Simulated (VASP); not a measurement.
# Ge (Cmcm) in VASP: notebook

Ge is run at these levels: r2SCAN; tasks: single point.

Everything below comes from runs of VASP 6.6.1. Logs are shortened: lines on timing, memory, paths and dates and some standing lists are left out, and cuts for length are marked.

**1. The cell of the first run**

The structure is orthorhombic, space group Cmcm (No. 63). Conventional cell: a = 2.961 Å, b = 5.163 Å, c = 4.728 Å, α = 90.00°, β = 90.00°, γ = 90.00°. Within 3.8 Å of Ge (site symmetry m2m) lie 12 Ge at 2.92 to 2.98 Å.

This isn't the form of Ge at room conditions, which is diamond.

**2. Single point, r2SCAN (strain -0.0050 x Voigt [1, 1, 0, 0, 0, 0])**

POSCAR

```
Ge
1.0
    1.4806126604     -2.5817161620      0.0000000000
    1.4806126604      2.5817161620      0.0000000000
    0.0000000000      0.0000000000      4.7275957900
Ge
2
Direct
    0.6665533700      0.3334466300      0.2500000000
    0.3334466300      0.6665533700      0.7500000000
```

INCAR.step1

```
SYSTEM = Ge
PREC = Accurate
ENCUT = 520
ISMEAR = 0
SIGMA = 0.15
LREAL = .False.
LASPH = .True.
NELM = 80
NBANDS = 21
GGA = PE
ALGO = Normal
EDIFF = 1E-4
LWAVE = .True.
LCHARG = .False.
```

INCAR.step2

```
SYSTEM = Ge
PREC = Accurate
ENCUT = 520
EDIFF = 1E-7
ISMEAR = 0
SIGMA = 0.15
LREAL = .False.
LASPH = .True.
NELM = 80
ALGO = Normal
ISIF = 2
LWAVE = .False.
LCHARG = .True.
METAGGA = R2SCAN
LMIXTAU = .True.
LELF = .True.
LVHAR = .True.
NBANDS = 21
ISTART = 1
```

KPOINTS

```
regular mesh
0
Gamma
  18 18 10
  0 0 0
```

Potentials or basis: VASP PAW PBE potentials, release 64 (Ge_d).

Started as:

```sh
$ cat potpaw_PBE.64/Ge_d/POTCAR > POTCAR
$ cp INCAR.step1 INCAR
$ mpirun -np 1 vasp_std > vasp.out
$ cp INCAR.step2 INCAR
$ mpirun -np 1 vasp_std > vasp.out
```

OUTCAR:

```text
SYSTEM = Ge
   PREC = Accurate
   ENCUT = 520
   EDIFF = 1E-7
   ISMEAR = 0
   LREAL = .False.
   LASPH = .True.
   NELM = 80
   ISIF = 2
   METAGGA = R2SCAN
   ISTART = 1

 ion  position               nearest neighbor table
   1  0.667  0.333  0.250-   2 2.92   2 2.92   2 2.92   2 2.92
   2  0.333  0.667  0.750-   1 2.92   1 2.92   1 2.92   1 2.92

  LATTYP: Found a base centered orthorhombic cell.
 ALAT       =     2.9612253208
 B/A-ratio  =     1.7436809984
 C/A-ratio  =     1.5964998532

  Lattice vectors:

 A1 = (   1.4806126604,  -2.5817161620,   0.0000000000)
 A2 = (   1.4806126604,   2.5817161620,   0.0000000000)
 A3 = (   0.0000000000,   0.0000000000,   4.7275957900)

Analysis of symmetry for initial positions (statically):
=====================================================================
 Subroutine PRICEL returns:
 Original cell was already a primitive cell.

 Routine SETGRP: Setting up the symmetry group for a
 base centered orthorhombic supercell.

 Subroutine GETGRP returns: Found  8 space group operations
 (whereof  4 operations were pure point group operations)
 out of a pool of  8 trial point group operations.

The static configuration has the point symmetry C_2h.
 The point group associated with its full space group is D_2h.

Analysis of symmetry for dynamics (positions and initial velocities):
=====================================================================
 Subroutine PRICEL returns:
 Original cell was already a primitive cell.

 Routine SETGRP: Setting up the symmetry group for a
 base centered orthorhombic supercell.

 Subroutine GETGRP returns: Found  8 space group operations
 (whereof  4 operations were pure point group operations)
 out of a pool of  8 trial point group operations.

The dynamic configuration has the point symmetry C_2h.
 The point group associated with its full space group is D_2h.

 Subroutine INISYM returns: Found  8 space group operations
 (whereof  4 operations are pure point group operations),
 and found     1 'primitive' translations

----------------------------------------------------------------------------------------

                                     Primitive cell

  volume of cell :      36.1427

  direct lattice vectors                    reciprocal lattice vectors
     1.480612660 -2.581716162  0.000000000     0.337698044 -0.193669625  0.000000000
     1.480612660  2.581716162  0.000000000     0.337698044  0.193669625  0.000000000
     0.000000000  0.000000000  4.727595790     0.000000000  0.000000000  0.211524006

  length of vectors
     2.976150566  2.976150566  4.727595790     0.389291527  0.389291527  0.211524006

  position of ions in fractional coordinates (direct lattice)
     0.666553370  0.333446630  0.250000000
     0.333446630  0.666553370  0.750000000

  ion indices of the primitive-cell ions
   primitive index   ion index
                 1           1
                 2           2

----------------------------------------------------------------------------------------

 KPOINTS: regular mesh

Automatic generation of k-mesh.
 Grid dimensions read from file:
 generate k-points for:   18   18   10

 Generating k-lattice:

  Cartesian coordinates                     Fractional coordinates (reciprocal lattice)
     0.018761002 -0.010759424  0.000000000     0.055555556 -0.000000000  0.000000000
     0.018761002  0.010759424  0.000000000    -0.000000000  0.055555556  0.000000000
     0.000000000  0.000000000  0.021152401     0.000000000  0.000000000  0.100000000

  Length of vectors
     0.021627307  0.021627307  0.021152401

  Shift w.r.t. Gamma in fractional coordinates (k-lattice)
     0.000000000  0.000000000  0.000000000

 Subroutine IBZKPT returns following result:
 ===========================================

 Found    546 irreducible k-points:

 Following reciprocal coordinates:
            Coordinates               Weight
  0.000000  0.000000  0.000000      1.000000
  0.055556  0.000000  0.000000      4.000000
  0.111111  0.000000  0.000000      4.000000
  0.166667  0.000000  0.000000      4.000000
  0.222222  0.000000  0.000000      4.000000
  0.277778  0.000000  0.000000      4.000000
[... 16 lines left out ...]
 -0.277778  0.055556  0.000000      4.000000
 -0.222222  0.055556  0.000000      4.000000
 [... further k-points ...]
   k-points           NKPTS =    546   k-points in BZ     NKDIM =    546   number of bands    NBANDS=     21
   number of dos      NEDOS =    301   number of ions     NIONS =      2
   total plane-waves  NPLWV =  20736
   dimension x,y,z NGX =    24 NGY =   24 NGZ =   36
   dimension x,y,z NGXF=    48 NGYF=   48 NGZF=   72
   ions per type =               2
   NGX,Y,Z   is equivalent  to a cutoff of  13.41, 13.41, 12.66 a.u.
   NGXF,Y,Z  is equivalent  to a cutoff of  26.81, 26.81, 25.32 a.u.
 SYSTEM =  Ge
   PREC   = accura    normal or accurate (medium, high low for compatibility)
   ISTART =      1    job   : 0-new  1-cont  2-samecut
   ICHARG =      0    charge: 1-file 2-atom 10-const
   ISPIN  =      1    spin polarized calculation?
   LNONCOLLINEAR =      F non collinear calculations
   LSORBIT =      F    spin-orbit coupling
   LASPH  =      T    aspherical Exc in radial PAW
   ENCUT  =  520.0 eV  38.22 Ry    6.18 a.u.   5.53  5.53  8.79*2*pi/ulx,y,z
   NELM   =     80;   NELMIN=  2; NELMDL=  0     # of ELM steps
   EDIFF  = 0.1E-06   stopping-criterion for ELM
   LREAL  =      F    real-space projection
   EDIFFG = 0.1E-05   stopping-criterion for IOM
   NSW    =      0    number of steps for IOM
   IBRION =     -1    ionic relax: 0-MD 1-quasi-New 2-CG
   NFREE  =      0    steps in history (QN), initial steepest desc. (CG)
   ISIF   =      2    stress and relaxation
   ISYM   =      2    0-nonsym 1-usesym 2-fastsym
   POTIM  = 0.5000    time-step for ionic-motion
   TEBEG  =    0.0;   TEEND  =   0.0 temperature during run
   PSTRESS=    0.0 pullay stress
   NELECT =      28.0000    total number of electrons
   NUPDOWN=      -1.0000    fix difference up-down
   EMIN   =  10.00;   EMAX   =-10.00  energy-range for DOS
   EFERMI =   0.00;   METHOD = LEGACY
   ISMEAR =     0;   SIGMA  =   0.15  broadening in eV -4-tet -1-fermi 0-gaus
   EFERMI_NEDOS =   21; number of points for ismear=-14 and -15
   IALGO  =     38    algorithm
   IMIX   =      4    mixing-type and parameters
     AMIX     =   0.40;   BMIX     =  1.00
     AMIX_MAG =   1.60;   BMIX_MAG =  1.00
  volume/ion in A,a.u.               =      18.07       121.95
  Fermi-wavevector in a.u.,A,eV,Ry     =   1.503560  2.841316 30.758589  2.260692
  Thomas-Fermi vector in A             =   2.614654
   LORBIT       =      0    0 simple, 1 ext, 2 COOP (PROOUT), +10 PAW based schemes
   METAGGA = R2SCAN    functional components
   LHFCALC =     F    Hartree Fock is set to
   AEXX    =    0.0000 exact exchange contribution
   IVDW    =     0    specifies the selected vdW correction
   LEPSILON=     F    determine dielectric tensor
   LRPA    =     F    only Hartree local field effects (RPA)
 non-spin polarized calculation
 Gauss-broadening in eV      SIGMA  =   0.15
  energy-cutoff  :      520.00
  volume of cell :       36.14
 maximum number of plane-waves:      1006
 NGX is ok and might be reduce to    24

 number of electron      28.0000006 magnetization

 Free energy of the ion-electron system (eV)
  ---------------------------------------------------
  ext. energy  EPLUGINS =         0.00000000
  ---------------------------------------------------
  free energy    TOTEN  =       -26.58555982 eV

  energy without entropy =      -26.57486402  energy(sigma->0) =      -26.58021192

 E-fermi :   7.1974     XC(G=0): -12.7278

 val. band max:        7.1882521265   @ k =   0.3333   0.1667   0.4000
 cond. band min:       7.1977518332   @ k =  -0.3333   0.2222   0.5000
 fundamental gap:      0.0094997068
 Fermi energy:         7.1974038006

 k-point     1 :       0.0000    0.0000    0.0000
  band No.  band energies     occupation
      1     -18.3638      2.00000
      2     -18.3508      2.00000
      3     -18.3491      2.00000
      4     -18.3466      2.00000
      5     -18.3406      2.00000
      6     -18.3370      2.00000
[... 13 lines left out ...]
     20      20.8714      0.00000
     21      22.1017      0.00000

 k-point     2 :       0.0556    0.0000    0.0000
  band No.  band energies     occupation
      1     -18.3634      2.00000
      2     -18.3541      2.00000
      3     -18.3468      2.00000
      4     -18.3414      2.00000
      5     -18.3383      2.00000
      6     -18.3353      2.00000
[... 13 lines left out ...]
     20      20.6320      0.00000
     21      22.0661      0.00000

 k-point     3 :       0.1111    0.0000    0.0000
  band No.  band energies     occupation
      1     -18.3670      2.00000
      2     -18.3545      2.00000
      3     -18.3383      2.00000
      4     -18.3361      2.00000
      5     -18.3309      2.00000
      6     -18.3292      2.00000
[... 13 lines left out ...]
     20      21.3267      0.00000
     21      22.2806      0.00000

 k-point     4 :       0.1667    0.0000    0.0000
  band No.  band energies     occupation
      1     -18.3759      2.00000
      2     -18.3503      2.00000
      3     -18.3354      2.00000
      4     -18.3339      2.00000
      5     -18.3337      2.00000
      6     -18.3246      2.00000
[... 13 lines left out ...]
     20      21.3486      0.00000
     21      22.1637      0.00000

 k-point     5 :       0.2222    0.0000    0.0000
  band No.  band energies     occupation
      1     -18.3863      2.00000
      2     -18.3478      2.00000
      3     -18.3440      2.00000
      4     -18.3400      2.00000
      5     -18.3281      2.00000
      6     -18.3083      2.00000
[... 13 lines left out ...]
     20      20.6422      0.00000
     21      21.9442      0.00000

 k-point     6 :       0.2778    0.0000    0.0000
  band No.  band energies     occupation
      1     -18.3968      2.00000
      2     -18.3539      2.00000
      3     -18.3486      2.00000
      4     -18.3461      2.00000
      5     -18.3195      2.00000
      6     -18.2910      2.00000
[... 13 lines left out ...]
     20      20.1472      0.00000
     21      21.5219      0.00000

 k-point     7 :       0.3333    0.0000    0.0000
  band No.  band energies     occupation
      1     -18.4063      2.00000
      2     -18.3638      2.00000
      3     -18.3516      2.00000
      4     -18.3508      2.00000
      5     -18.3103      2.00000
      6     -18.2871      2.00000
[... 13 lines left out ...]
     20      19.7632      0.00000
     21      21.1558      0.00000
[... 291 lines left out ...]
      1     -18.4132      2.00000
      2     -18.3776      2.00000
      3     -18.3553      2.00000
      4     -18.3518      2.00000
      5     -18.3003      2.00000
      6     -18.2960      2.00000
[... 13 lines left out ...]
     20      18.2059      0.00000
     21      21.4341      0.00000

 k-point    21 :      -0.3889    0.0556    0.0000
  band No.  band energies     occupation
      1     -18.4070      2.00000
      2     -18.3702      2.00000
      3     -18.3522      2.00000
      4     -18.3503      2.00000
      5     -18.3074      2.00000
      6     -18.2909      2.00000
[... 13 lines left out ...]
     20      18.4915      0.00000
     21      21.6355      0.00000

 k-point    22 :      -0.3333    0.0556    0.0000
  band No.  band energies     occupation
      1     -18.3986      2.00000
      2     -18.3606      2.00000
      3     -18.3490      2.00000
      4     -18.3479      2.00000
      5     -18.3164      2.00000
      6     -18.2850      2.00000
[... 13 lines left out ...]
     20      18.9371      0.00000
     21      21.8924      0.00000

 k-point    23 :      -0.2778    0.0556    0.0000
  band No.  band energies     occupation
      1     -18.3887      2.00000
      2     -18.3502      2.00000
      3     -18.3496      2.00000
      4     -18.3427      2.00000
      5     -18.3249      2.00000
      6     -18.3005      2.00000
[... 13 lines left out ...]
     20      19.5693      0.00000
     21      22.0440      0.00000

 k-point    24 :      -0.2222    0.0556    0.0000
  band No.  band energies     occupation
      1     -18.3783      2.00000
      2     -18.3535      2.00000
      3     -18.3404      2.00000
      4     -18.3373      2.00000
      5     -18.3303      2.00000
      6     -18.3159      2.00000
[... 13 lines left out ...]
     20      20.4512      0.00000
     21      21.5346      0.00000

 [... further k-points ...]
[... 5 lines left out ...]
  --------------------------------------------------------------------------------------
  -------------------------------------------------------------------------------------
  Total        0.5213602      0.5334636      0.6075398      0.0000000      0.0000000      0.0000000
  in kB       23.1115000     23.6480359     26.9317800      0.0000000      0.0000000      0.0000000
  external PRESSURE =      24.5637719 kB  Pullay stress =       0.0000000 kB

 VOLUME and BASIS-vectors are now :
 -----------------------------------------------------------------------------
  energy-cutoff  :      520.00
  volume of cell :       36.14
      direct lattice vectors                 reciprocal lattice vectors
     1.480612660 -2.581716162  0.000000000     0.337698044 -0.193669625  0.000000000
     1.480612660  2.581716162  0.000000000     0.337698044  0.193669625  0.000000000
     0.000000000  0.000000000  4.727595790     0.000000000  0.000000000  0.211524006

 POSITION                                       TOTAL-FORCE (eV/Angst)
 -----------------------------------------------------------------------------------
      1.48061     -0.85999      1.18190         0.000000      0.003540     -0.000000
      1.48061      0.85999      3.54570         0.000000     -0.003540      0.000000
 -----------------------------------------------------------------------------------
    total drift:                               -0.000000     -0.000000      0.000000

  FREE ENERGIE OF THE ION-ELECTRON SYSTEM (eV)
  ---------------------------------------------------
  free  energy   TOTEN  =       -26.5855598169 eV

  energy  without entropy=      -26.5748640207  energy(sigma->0) =      -26.58021192
```

Wall time 12 min (1 thread of Intel Xeon 6975P-C, shared host); peak memory 0.43 GiB.

What came out:

* Free energy: -26.5856 eV
* Pressure: 2.5 GPa
* Largest force: 0.004 eV/Å
* Band gap on the k mesh: zero (bands 14 and 15 overlap by 10.49 eV)

Forces on the atoms (eV/Å):
```
Ge   0.000  0.004  0.000
Ge   0.000 -0.004  0.000
```

Levels at points of the mesh, in eV from the Fermi level:
```
           k point  band 11  band 12  band 13  band 14  band 15  band 16  band 17  band 18
(0.00, 0.00, 0.00)   -14.31    -8.02    -6.08     6.97     7.10     9.19     9.32    10.60
(0.50, 0.00, 0.00)    -8.99    -7.60    -2.43    -1.56    -1.16     1.42     2.47     6.78
(0.50, 0.50, 0.00)    -9.07    -7.65    -2.47    -1.59    -1.23     1.39     2.64     6.93
(0.00, 0.00, 0.50)   -12.53   -12.53     1.81     1.81     8.19     8.19     8.32     8.32
(0.50, 0.00, 0.50)    -7.41    -7.41    -5.42    -5.42     4.24     4.24     5.25     5.25
(0.50, 0.50, 0.50)    -7.49    -7.49    -5.45    -5.45     4.41     4.41     5.27     5.27
```

Caveat: the cell differs from its parent crystal (strain -0.0050 x Voigt [1, 1, 0, 0, 0, 0]); the PAW data sets were made with another functional, which shifts forces and pressure a little.

(Part 1 of 2 ends here.)
